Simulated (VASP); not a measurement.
# CdTe (Fm-3m) in VASP: relaxation of cell and atoms with r2SCAN

Aim: the relaxation of cell and atoms of CdTe with r2SCAN.

All numbers are computed with VASP 6.6.1; they aren't measurements. Logs are shortened: lines on timing, memory, paths and dates and some standing lists are left out, and cuts for length are marked.

## 1. The cell of the first run

It takes space group Fm-3m (No. 225, cubic). The conventional cell has a = 6.087 Å, b = 6.087 Å, c = 6.087 Å, α = 90.00°, β = 90.00°, γ = 90.00°. Within 4.0 Å of Te (site symmetry m-3m) lie 6 Cd at 3.04 Å. Cd (site symmetry m-3m) has 6 Te at 3.04 Å within 4.0 Å.

## 2. Relaxation of cell and atoms, r2SCAN

Input file POSCAR:

```
CdTe
1.0
    0.0000000000      3.0434019452      3.0434019452
    3.0434019452      0.0000000000      3.0434019452
    3.0434019452      3.0434019452      0.0000000000
Te Cd
1 1
Direct
    0.0000000000      0.0000000000      0.0000000000
    0.5000000000      0.5000000000      0.5000000000
```

Input file INCAR.step1:

```
SYSTEM = CdTe
PREC = Accurate ; ENCUT = 550
ISMEAR = 0 ; SIGMA = 0.1
LREAL = .False. ; LASPH = .True.
NELM = 120 ; GGA = PE
ALGO = Normal ; EDIFF = 1E-5
LWAVE = .True. ; LCHARG = .False.
GGA_COMPAT = .False. ; IBRION = 2
ISIF = 3 ; EDIFFG = -0.005
NELMIN = 4 ; NSW = 100
```

Input file INCAR.step2:

```
SYSTEM = CdTe
PREC = Accurate ; ENCUT = 550
EDIFF = 1E-7 ; ISMEAR = 0
SIGMA = 0.1 ; LREAL = .False.
LASPH = .True. ; NELM = 120
ALGO = Normal ; ISIF = 3
LWAVE = .False. ; LCHARG = .False.
METAGGA = R2SCAN ; LMIXTAU = .True.
IBRION = 2 ; NSW = 80
EDIFFG = -0.01 ; ISTART = 1
GGA_COMPAT = .False. ; NELMIN = 4
```

Input file KPOINTS:

```
regular mesh
0
Gamma
  12 12 12
  0 0 0
```

Potentials or basis: VASP PAW PBE potentials, release 64 (Te, Cd).

Started as:

```console
> cat potpaw_PBE.64/Te/POTCAR potpaw_PBE.64/Cd/POTCAR > POTCAR
> cp INCAR.step1 INCAR
> mpirun -np 1 vasp_std > vasp.out
> cp INCAR.step2 INCAR
> mpirun -np 1 vasp_std > vasp.out
```

OUTCAR:

```text
SYSTEM = CdTe
   PREC = Accurate
   ENCUT = 550
   EDIFF = 1E-7
   ISMEAR = 0
   LREAL = .False.
   LASPH = .True.
   NELM = 120
   ISIF = 3
   METAGGA = R2SCAN
   IBRION = 2
   NSW = 80
   EDIFFG = -0.01
   ISTART = 1
   NELMIN = 4

 ion  position               nearest neighbor table
   1  0.000  0.000  0.000-   2 3.04   2 3.04   2 3.04   2 3.04   2 3.04   2 3.04
   2  0.500  0.500  0.500-   1 3.04   1 3.04   1 3.04   1 3.04   1 3.04   1 3.04

  LATTYP: Found a face centered cubic cell.
 ALAT       =     6.0868038904

  Lattice vectors:

 A1 = (   0.0000000000,   3.0434019452,   3.0434019452)
 A2 = (   3.0434019452,   0.0000000000,   3.0434019452)
 A3 = (   3.0434019452,   3.0434019452,   0.0000000000)

Analysis of symmetry for initial positions (statically):
=====================================================================
 Subroutine PRICEL returns:
 Original cell was already a primitive cell.

 Routine SETGRP: Setting up the symmetry group for a
 face centered cubic supercell.

 Subroutine GETGRP returns: Found 48 space group operations
 (whereof 48 operations were pure point group operations)
 out of a pool of 48 trial point group operations.

The static configuration has the point symmetry O_h .

Analysis of symmetry for dynamics (positions and initial velocities):
=====================================================================
 Subroutine PRICEL returns:
 Original cell was already a primitive cell.

 Routine SETGRP: Setting up the symmetry group for a
 face centered cubic supercell.

 Subroutine GETGRP returns: Found 48 space group operations
 (whereof 48 operations were pure point group operations)
 out of a pool of 48 trial point group operations.

The dynamic configuration has the point symmetry O_h .

 Subroutine INISYM returns: Found 48 space group operations
 (whereof 48 operations are pure point group operations),
 and found     1 'primitive' translations

----------------------------------------------------------------------------------------

                                     Primitive cell

  volume of cell :      56.3778

  direct lattice vectors                    reciprocal lattice vectors
     0.000000000  3.043401945  3.043401945    -0.164289834  0.164289834  0.164289834
[... 152 lines left out ...]
      direct lattice vectors                 reciprocal lattice vectors
     0.000000000  3.043401945  3.043401945    -0.164289834  0.164289834  0.164289834
     3.043401945  0.000000000  3.043401945     0.164289834 -0.164289834  0.164289834
     3.043401945  3.043401945  0.000000000     0.164289834  0.164289834 -0.164289834

 POSITION                                       TOTAL-FORCE (eV/Angst)
 -----------------------------------------------------------------------------------
      0.00000      0.00000      0.00000        -0.000000      0.000000     -0.000000
      3.04340      3.04340      3.04340         0.000000     -0.000000      0.000000
 -----------------------------------------------------------------------------------
    total drift:                                0.000000      0.000000      0.000000

  FREE ENERGIE OF THE ION-ELECTRON SYSTEM (eV)
  ---------------------------------------------------
  free  energy   TOTEN  =       -46.3053120326 eV

  energy  without entropy=      -46.3013134971  energy(sigma->0) =      -46.30331276

--------------------------------------- Ionic step        2  -------------------------------------------

 number of electron      17.9999998 magnetization

 Free energy of the ion-electron system (eV)
  ---------------------------------------------------
  ext. energy  EPLUGINS =         0.00000000
  ---------------------------------------------------
  free energy    TOTEN  =       -46.30532884 eV

  energy without entropy =      -46.30133423  energy(sigma->0) =      -46.30333154

 E-fermi :   3.8372     XC(G=0): -10.2385

 val. band max:        3.8246295869   @ k =  -0.3333   0.0833   0.0000
 cond. band min:       3.8483439536   @ k =  -0.2500   0.1667   0.0000
 fundamental gap:      0.0237143666
 Fermi energy:         3.8372211807

 k-point     1 :       0.0000    0.0000    0.0000
  band No.  band energies     occupation
      1      -8.1688      2.00000
      2      -4.8526      2.00000
      3      -4.8526      2.00000
      4      -4.8091      2.00000
      5      -4.8091      2.00000
      6      -4.8091      2.00000
      7       3.3376      2.00000
      8       3.3376      2.00000
      9       3.3376      2.00000
     10       4.7682      0.00000
     11      11.3627      0.00000
     12      11.3627      0.00000
     13      11.3627      0.00000
[... 354 lines left out ...]
  band No.  band energies     occupation
      1      -7.0772      2.00000
      2      -4.9841      2.00000
      3      -4.8679      2.00000
      4      -4.8230      2.00000
      5      -4.7256      2.00000
      6      -4.6644      2.00000
      7      -1.1468      2.00000
      8       2.2057      2.00000
      9       3.3520      2.00000
     10       6.5492      0.00000
     11       8.5791      0.00000
     12       9.0194      0.00000
     13      11.3501      0.00000

 [... further k-points ...]

------------------------ aborting loop because EDIFF is reached ----------------------------------------

  FORCE on cell =-STRESS in cart. coord.  units (eV):
  Direction    XX          YY          ZZ          XY          YZ          ZX
  --------------------------------------------------------------------------------------
  -------------------------------------------------------------------------------------
  Total       -0.0104309     -0.0104309     -0.0104309     -0.0000000     -0.0000000     -0.0000000
  in kB       -0.2958041     -0.2958041     -0.2958041     -0.0000000     -0.0000000     -0.0000000
  external PRESSURE =      -0.2958041 kB  Pullay stress =       0.0000000 kB

 VOLUME and BASIS-vectors are now :
 -----------------------------------------------------------------------------
  energy-cutoff  :      550.00
  volume of cell :       56.50
      direct lattice vectors                 reciprocal lattice vectors
     0.000000000  3.045549508  3.045549508    -0.164173985  0.164173985  0.164173985
     3.045549508  0.000000000  3.045549508     0.164173985 -0.164173985  0.164173985
     3.045549508  3.045549508 -0.000000000     0.164173985  0.164173985 -0.164173985

 POSITION                                       TOTAL-FORCE (eV/Angst)
 -----------------------------------------------------------------------------------
      6.09110      3.04555      3.04555         0.000000      0.000000      0.000000
      3.04555      3.04555      3.04555        -0.000000     -0.000000     -0.000000
 -----------------------------------------------------------------------------------
    total drift:                                0.000000      0.000000      0.000000

  FREE ENERGIE OF THE ION-ELECTRON SYSTEM (eV)
  ---------------------------------------------------
  free  energy   TOTEN  =       -46.3053288435 eV

  energy  without entropy=      -46.3013342275  energy(sigma->0) =      -46.30333154

 reached required accuracy - stopping structural energy minimisation
```

OUTCAR.step1:

```text
SYSTEM = CdTe
   PREC = Accurate
   ENCUT = 550
   ISMEAR = 0
   LREAL = .False.
   LASPH = .True.
   NELM = 120
   GGA = PE
   EDIFF = 1E-5
   IBRION = 2
[... 674 lines left out ...]
  -------------------------------------------------------------------------------------
  Total        0.0003715      0.0003715      0.0003715      0.0000000      0.0000000      0.0000000
  in kB        0.0103309      0.0103309      0.0103309      0.0000000      0.0000000      0.0000000
  external PRESSURE =       0.0103309 kB  Pullay stress =       0.0000000 kB
[... 17 lines left out ...]
  FREE ENERGIE OF THE ION-ELECTRON SYSTEM (eV)
  ---------------------------------------------------
  free  energy   TOTEN  =        -4.4535507784 eV

  energy  without entropy=       -4.4482165500  energy(sigma->0) =       -4.45088366

 reached required accuracy - stopping structural energy minimisation
```

OSZICAR.step1:

```text
N       E                     dE             d eps       ncg     rms          rms(c)
DAV:   1     0.100434207176E+03    0.10043E+03   -0.85985E+03  1888   0.127E+03
DAV:   2    -0.115765060375E+01   -0.10159E+03   -0.97412E+02  2127   0.286E+02
DAV:   3    -0.468768109819E+01   -0.35300E+01   -0.34646E+01  2257   0.538E+01
DAV:   4    -0.470620897879E+01   -0.18528E-01   -0.18520E-01  2050   0.390E+00
[... 17 lines left out ...]
DAV:   1    -0.445803346348E+01   -0.47641E-02   -0.96795E-02  2167   0.399E+00    0.502E-01
DAV:   2    -0.445402375982E+01    0.40097E-02   -0.10695E-02  1962   0.157E+00    0.159E-01
DAV:   3    -0.445359342602E+01    0.43033E-03   -0.10097E-03  2027   0.352E-01    0.134E-01
DAV:   4    -0.445355101300E+01    0.42413E-04   -0.85978E-05  1927   0.718E-02    0.302E-02
DAV:   5    -0.445355077845E+01    0.23456E-06   -0.89330E-06   951   0.389E-02
   3 F= -.44535508E+01 E0= -.44508837E+01  d E =-.381019E-02
```

Run time: 11 min. Hardware: 1 thread of Oxide Virtual Turin-like, shared host; peak memory 0.24 GiB.

Results:

| Quantity | Value |
| --- | --- |
| Free energy | -46.3053 eV |
| Relaxed volume | 28.25 Å³/atom |
| Relaxed cell | a = 4.307 Å, b = 4.307 Å, c = 4.307 Å, α = 60.00°, β = 60.00°, γ = 60.00° |
| Space group after relaxing (to 0.1 Å) | Fm-3m (No. 225) |
| Energy gained by relaxing | 0.0 meV/atom |
| Ionic steps | 2 |
| Pressure after relaxing | 0.0 GPa |
| Band gap on the k mesh | zero (bands 9 and 10 overlap by 1.03 eV) |

Final structure:
```xyz
2
Lattice="0.0000 3.0455 3.0455 3.0455 0.0000 3.0455 3.0455 3.0455 0.0000" Properties=species:S:1:pos:R:3 pbc="T T T"
Te    6.0911    3.0456    3.0456
Cd    3.0456    3.0456    3.0456
```

Levels at points of the mesh, in eV from the Fermi level:
```tsv
k point	band 6	band 7	band 8	band 9	band 10	band 11	band 12	band 13
(0.00, 0.00, 0.00)	-8.65	-0.50	-0.50	-0.50	0.93	7.53	7.53	7.53
(0.50, 0.00, 0.00)	-8.56	-5.28	-0.07	-0.07	3.22	4.37	4.37	5.26
(0.50, 0.50, 0.00)	-7.77	-4.24	-2.16	-2.16	-0.99	4.59	9.95	9.95
```

Caveat: the PAW data sets were made with another functional, which shifts forces and pressure a little; spin-orbit coupling is left out, which moves the levels of the heavy elements.

The gap in the log of VASP goes by the Fermi energy; the results here count the filled bands.